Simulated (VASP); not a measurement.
# AlCo (rocksalt type) (Fm-3m) in VASP: further runs

Runs on AlCo (rocksalt type). Level: PBE. Tasks: single point.

All numbers are computed with VASP 6.6.1; they aren't measurements. Logs are shortened: lines on timing, memory, paths and dates and some standing lists are left out, and cuts for length are marked.

**1. The cell of the first run**

The structure is cubic, space group Fm-3m (No. 225). The conventional cell has a = 4.789 Å, b = 4.789 Å, c = 4.789 Å, α = 90.00°, β = 90.00°, γ = 90.00°. Within 3.2 Å of Co (site symmetry m-3m) lie 6 Al at 2.39 Å. Al (site symmetry m-3m) has 6 Co at 2.39 Å within 3.2 Å.

**2. Single point, PBE**

INCAR

```
PREC = Accurate
ENCUT = 520
EDIFF = 1E-6
ISMEAR = -1
SIGMA = 0.05
LREAL = False
LASPH = True
NELM = 100
ALGO = Normal
ISIF = 2
LWAVE = False
LCHARG = False
GGA = PE
NBANDS = 13
```

KPOINTS

```
regular mesh
0
Gamma
  15 15 15
```

POSCAR

```
AlCo
1.0
    0.0000000000      2.3943587315      2.3943587315
    2.3943587315      0.0000000000      2.3943587315
    2.3943587315      2.3943587315      0.0000000000
Co Al
1 1
Direct
    0.0000000000      0.0000000000      0.0000000000
    0.5000000000      0.5000000000      0.5000000000
```

Potentials or basis: VASP PAW PBE potentials, release 64 (Co, Al).

On the command line:

```console
$ cat potpaw_PBE.64/Co/POTCAR potpaw_PBE.64/Al/POTCAR > POTCAR
$ mpirun -np 1 vasp_std > vasp.out
```

OUTCAR:

```text
PREC = Accurate
   ENCUT = 520
   EDIFF = 1E-6
   ISMEAR = -1
   LREAL = False
   LASPH = True
   NELM = 100
   ISIF = 2
   GGA = PE

 ion  position               nearest neighbor table
   1  0.000  0.000  0.000-   2 2.39   2 2.39   2 2.39   2 2.39   2 2.39   2 2.39
   2  0.500  0.500  0.500-   1 2.39   1 2.39   1 2.39   1 2.39   1 2.39   1 2.39

  LATTYP: Found a face centered cubic cell.
 ALAT       =     4.7887174630

  Lattice vectors:

 A1 = (   0.0000000000,   2.3943587315,   2.3943587315)
 A2 = (   2.3943587315,   0.0000000000,   2.3943587315)
 A3 = (   2.3943587315,   2.3943587315,   0.0000000000)

Analysis of symmetry for initial positions (statically):
=====================================================================
 Subroutine PRICEL returns:
 Original cell was already a primitive cell.

 Routine SETGRP: Setting up the symmetry group for a
 face centered cubic supercell.

 Subroutine GETGRP returns: Found 48 space group operations
 (whereof 48 operations were pure point group operations)
 out of a pool of 48 trial point group operations.

The static configuration has the point symmetry O_h .

Analysis of symmetry for dynamics (positions and initial velocities):
=====================================================================
 Subroutine PRICEL returns:
 Original cell was already a primitive cell.

 Routine SETGRP: Setting up the symmetry group for a
 face centered cubic supercell.

 Subroutine GETGRP returns: Found 48 space group operations
 (whereof 48 operations were pure point group operations)
 out of a pool of 48 trial point group operations.

The dynamic configuration has the point symmetry O_h .

 Subroutine INISYM returns: Found 48 space group operations
 (whereof 48 operations are pure point group operations),
 and found     1 'primitive' translations

----------------------------------------------------------------------------------------

                                     Primitive cell

  volume of cell :      27.4535

  direct lattice vectors                    reciprocal lattice vectors
     0.000000000  2.394358732  2.394358732    -0.208824181  0.208824181  0.208824181
     2.394358732  0.000000000  2.394358732     0.208824181 -0.208824181  0.208824181
     2.394358732  2.394358732  0.000000000     0.208824181  0.208824181 -0.208824181

  length of vectors
     3.386134591  3.386134591  3.386134591     0.361694091  0.361694091  0.361694091

  position of ions in fractional coordinates (direct lattice)
     0.000000000  0.000000000  0.000000000
     0.500000000  0.500000000  0.500000000

  ion indices of the primitive-cell ions
   primitive index   ion index
                 1           1
                 2           2

----------------------------------------------------------------------------------------

 KPOINTS: regular mesh

Automatic generation of k-mesh.
 Grid dimensions read from file:
 generate k-points for:   15   15   15

 Generating k-lattice:

  Cartesian coordinates                     Fractional coordinates (reciprocal lattice)
    -0.013921612  0.013921612  0.013921612     0.066666667  0.000000000  0.000000000
     0.013921612 -0.013921612  0.013921612     0.000000000  0.066666667  0.000000000
     0.013921612  0.013921612 -0.013921612     0.000000000  0.000000000  0.066666667

  Length of vectors
     0.024112939  0.024112939  0.024112939

  Shift w.r.t. Gamma in fractional coordinates (k-lattice)
     0.000000000  0.000000000  0.000000000

 Subroutine IBZKPT returns following result:
 ===========================================

 Found    120 irreducible k-points:

 Following reciprocal coordinates:
            Coordinates               Weight
  0.000000  0.000000  0.000000      1.000000
  0.066667  0.000000  0.000000      8.000000
  0.133333  0.000000  0.000000      8.000000
  0.200000  0.000000  0.000000      8.000000
  0.266667  0.000000  0.000000      8.000000
  0.333333  0.000000  0.000000      8.000000
[... 16 lines left out ...]
  0.133333  0.133333  0.000000      6.000000
  0.200000  0.133333  0.000000     24.000000
 [... further k-points ...]
   k-points           NKPTS =    120   k-points in BZ     NKDIM =    120   number of bands    NBANDS=     13
   number of dos      NEDOS =    301   number of ions     NIONS =      2
   total plane-waves  NPLWV =  21952
   dimension x,y,z NGX =    28 NGY =   28 NGZ =   28
   dimension x,y,z NGXF=    56 NGYF=   56 NGZF=   56
   ions per type =               1   1
   NGX,Y,Z   is equivalent  to a cutoff of  13.75, 13.75, 13.75 a.u.
   NGXF,Y,Z  is equivalent  to a cutoff of  27.49, 27.49, 27.49 a.u.
 SYSTEM =  unknown system
   PREC   = accura    normal or accurate (medium, high low for compatibility)
   ISTART =      0    job   : 0-new  1-cont  2-samecut
   ICHARG =      2    charge: 1-file 2-atom 10-const
   ISPIN  =      1    spin polarized calculation?
   LNONCOLLINEAR =      F non collinear calculations
   LSORBIT =      F    spin-orbit coupling
   LASPH  =      T    aspherical Exc in radial PAW
   ENCUT  =  520.0 eV  38.22 Ry    6.18 a.u.   6.30  6.30  6.30*2*pi/ulx,y,z
   NELM   =    100;   NELMIN=  2; NELMDL= -5     # of ELM steps
   EDIFF  = 0.1E-05   stopping-criterion for ELM
   LREAL  =      F    real-space projection
[... 7 lines left out ...]
   TEBEG  =    0.0;   TEEND  =   0.0 temperature during run
   PSTRESS=    0.0 pullay stress
   NELECT =      12.0000    total number of electrons
   NUPDOWN=      -1.0000    fix difference up-down
   EMIN   =  10.00;   EMAX   =-10.00  energy-range for DOS
   EFERMI =   0.00;   METHOD = LEGACY
   ISMEAR =    -1;   SIGMA  =   0.05  broadening in eV -4-tet -1-fermi 0-gaus
   EFERMI_NEDOS =   21; number of points for ismear=-14 and -15
   IALGO  =     38    algorithm
   IMIX   =      4    mixing-type and parameters
     AMIX     =   0.40;   BMIX     =  1.00
     AMIX_MAG =   1.60;   BMIX_MAG =  1.00
  volume/ion in A,a.u.               =      13.73        92.63
  Fermi-wavevector in a.u.,A,eV,Ry     =   1.242423  2.347838 21.002144  1.543614
  Thomas-Fermi vector in A             =   2.376778
   LORBIT       =      0    0 simple, 1 ext, 2 COOP (PROOUT), +10 PAW based schemes
   GGA     = PE    functional components
   LHFCALC =     F    Hartree Fock is set to
   AEXX    =    0.0000 exact exchange contribution
   IVDW    =     0    specifies the selected vdW correction
   LEPSILON=     F    determine dielectric tensor
   LRPA    =     F    only Hartree local field effects (RPA)
 non-spin polarized calculation
  energy-cutoff  :      520.00
  volume of cell :       27.45
 maximum number of plane-waves:       751
 NGX is ok and might be reduce to    28
   NGX = 13   NGY = 13   NGZ = 13

 number of electron      12.0000004 magnetization

 Free energy of the ion-electron system (eV)
  ---------------------------------------------------
  ext. energy  EPLUGINS =         0.00000000
  ---------------------------------------------------
  free energy    TOTEN  =       -10.33786367 eV

  energy without entropy =      -10.32540460  energy(sigma->0) =      -10.33163413

 E-fermi :   8.2988     XC(G=0): -11.3768

 val. band max:        8.2859558417   @ k =  -0.4000   0.3333   0.0667
 cond. band min:       8.3028558987   @ k =  -0.3333   0.4667   0.2000
 fundamental gap:      0.0169000570
 Fermi energy:         8.2987903131

 k-point     1 :       0.0000    0.0000    0.0000
  band No.  band energies     occupation
      1      -1.4522      2.00000
      2       6.8938      2.00000
      3       6.8938      2.00000
      4       6.8938      2.00000
      5       7.0363      2.00000
      6       7.0363      2.00000
      7      15.5792      0.00000
      8      15.5792      0.00000
      9      15.5792      0.00000
     10      19.4782      0.00000
     11      19.4782      0.00000
     12      19.4782      0.00000
     13      20.0540      0.00000

 k-point     2 :       0.0667    0.0000    0.0000
  band No.  band energies     occupation
      1      -1.3630      2.00000
      2       6.8512      2.00000
      3       6.9083      2.00000
      4       6.9083      2.00000
      5       7.0244      2.00000
      6       7.0244      2.00000
      7      14.9659      0.00000
      8      15.5603      0.00000
      9      15.5603      0.00000
     10      18.8797      0.00000
     11      19.6114      0.00000
     12      19.6114      0.00000
     13      21.1672      0.00000

 k-point     3 :       0.1333    0.0000    0.0000
  band No.  band energies     occupation
      1      -1.0965      2.00000
      2       6.7211      2.00000
      3       6.8788      2.00000
      4       6.8788      2.00000
      5       7.0642      2.00000
      6       7.0642      2.00000
      7      13.5929      0.00000
      8      15.5158      0.00000
      9      15.5158      0.00000
     10      18.4725      0.00000
     11      19.8941      0.00000
     12      19.8941      0.00000
     13      21.6637      0.00000

 k-point     4 :       0.2000    0.0000    0.0000
  band No.  band energies     occupation
      1      -0.6566      2.00000
      2       6.4906      2.00000
      3       6.7746      2.00000
      4       6.7746      2.00000
      5       7.1931      2.00000
      6       7.1931      2.00000
      7      12.0530      0.00000
      8      15.4705      0.00000
      9      15.4705      0.00000
     10      18.1666      0.00000
     11      19.6497      0.00000
     12      19.6497      0.00000
     13      21.4413      0.00000

 k-point     5 :       0.2667    0.0000    0.0000
  band No.  band energies     occupation
      1      -0.0501      2.00000
      2       6.1202      2.00000
      3       6.6500      2.00000
      4       6.6500      2.00000
      5       7.3603      2.00000
      6       7.3603      2.00000
      7      10.6366      0.00000
      8      15.4441      0.00000
      9      15.4441      0.00000
     10      17.8669      0.00000
     11      18.8092      0.00000
     12      18.8092      0.00000
     13      22.1926      0.00000
[... 257 lines left out ...]
 k-point    22 :      -0.0667    0.0667    0.0000
  band No.  band energies     occupation
      1      -1.2148      2.00000
      2       6.7885      2.00000
      3       6.8883      2.00000
      4       6.9501      2.00000
      5       6.9556      2.00000
      6       7.0736      2.00000
      7      14.4895      0.00000
      8      14.7717      0.00000
      9      15.9251      0.00000
     10      18.6310      0.00000
     11      19.5950      0.00000
     12      19.9609      0.00000
     13      21.3499      0.00000

 k-point    23 :       0.1333    0.1333    0.0000
  band No.  band energies     occupation
      1      -0.9797      2.00000
      2       6.7167      2.00000
      3       6.7906      2.00000
      4       6.9840      2.00000
      5       6.9840      2.00000
      6       7.0989      2.00000
      7      14.3264      0.00000
      8      14.3264      0.00000
      9      15.3133      0.00000
     10      17.5040      0.00000
     11      19.0030      0.00000
     12      20.7956      0.00000
     13      20.7956      0.00000

 k-point    24 :       0.2000    0.1333    0.0000
  band No.  band energies     occupation
      1      -0.6589      2.00000
      2       6.5889      2.00000
      3       6.6526      2.00000
      4       6.9664      2.00000
      5       7.0671      2.00000
      6       7.1923      2.00000
      7      13.1995      0.00000
      8      13.9088      0.00000
      9      15.5705      0.00000
     10      17.3980      0.00000
     11      17.7292      0.00000
     12      21.0515      0.00000
     13      21.2399      0.00000

 [... further k-points ...]

------------------------ aborting loop because EDIFF is reached ----------------------------------------

  FORCE on cell =-STRESS in cart. coord.  units (eV):
  Direction    XX          YY          ZZ          XY          YZ          ZX
  --------------------------------------------------------------------------------------
  -------------------------------------------------------------------------------------
  Total       -0.0172542     -0.0172542     -0.0172542      0.0000000      0.0000000      0.0000000
  in kB       -1.0069524     -1.0069524     -1.0069524      0.0000000      0.0000000      0.0000000
  external PRESSURE =      -1.0069524 kB  Pullay stress =       0.0000000 kB

 VOLUME and BASIS-vectors are now :
 -----------------------------------------------------------------------------
  energy-cutoff  :      520.00
  volume of cell :       27.45
      direct lattice vectors                 reciprocal lattice vectors
     0.000000000  2.394358732  2.394358732    -0.208824181  0.208824181  0.208824181
     2.394358732  0.000000000  2.394358732     0.208824181 -0.208824181  0.208824181
     2.394358732  2.394358732  0.000000000     0.208824181  0.208824181 -0.208824181

 POSITION                                       TOTAL-FORCE (eV/Angst)
 -----------------------------------------------------------------------------------
      0.00000      0.00000      0.00000         0.000000      0.000000      0.000000
      2.39436      2.39436      2.39436        -0.000000     -0.000000     -0.000000
 -----------------------------------------------------------------------------------
    total drift:                               -0.000000     -0.000000      0.000000

  FREE ENERGIE OF THE ION-ELECTRON SYSTEM (eV)
  ---------------------------------------------------
  free  energy   TOTEN  =       -10.3378636734 eV

  energy  without entropy=      -10.3254045959  energy(sigma->0) =      -10.33163413
```

Wall time 78 s (1 thread of Intel Xeon 8259CL, shared host); peak memory 0.19 GiB.

What came out:

| Quantity | Value |
| --- | --- |
| Free energy | -10.3379 eV |
| Pressure | -0.1 GPa |
| Band gap on the k mesh | zero (bands 6 and 7 overlap by 0.10 eV) |

Caveat: the run has no spin polarisation. Spin polarisation is off, so any magnetic state and its effect on volume and gap are missing.

**3. Single point, PBE (13.73 Å³/atom)**

INCAR

```
SYSTEM = AlCo
ALGO = Normal
EDIFF = 1E-6
ENCUT = 520
GGA = PE
ISIF = 2
ISMEAR = -1
LASPH = .True.
LCHARG = .False.
LREAL = .False.
LWAVE = .False.
NBANDS = 13
NELM = 80
PREC = Accurate
SIGMA = 0.05
```

KPOINTS

```
k-points
0
Gamma
  15 15 15
  0 0 0
```

POSCAR is that of step 2.

Potentials or basis: VASP PAW PBE potentials, release 64 (Co, Al).

On the command line:

```console
$ cat potpaw_PBE.64/Co/POTCAR potpaw_PBE.64/Al/POTCAR > POTCAR
$ mpirun -np 1 vasp_std > vasp.out
```

Run time: 70 s. Hardware: 1 thread of Intel Xeon 8259CL, shared host; peak memory 0.19 GiB.

Results (log left out):

| Quantity | Value |
| --- | --- |
| Free energy | -10.3379 eV |
| Pressure | -0.1 GPa |
| Band gap on the k mesh | zero (bands 6 and 7 overlap by 0.10 eV) |

Levels at points of the mesh, in eV from the Fermi level:
```csv
k point,band 4,band 5,band 6,band 7,band 8,band 9
"(0.00, 0.00, 0.00)",-1.40,-1.26,-1.26,7.28,7.28,7.28
```

Caveat: the run has no spin polarisation.
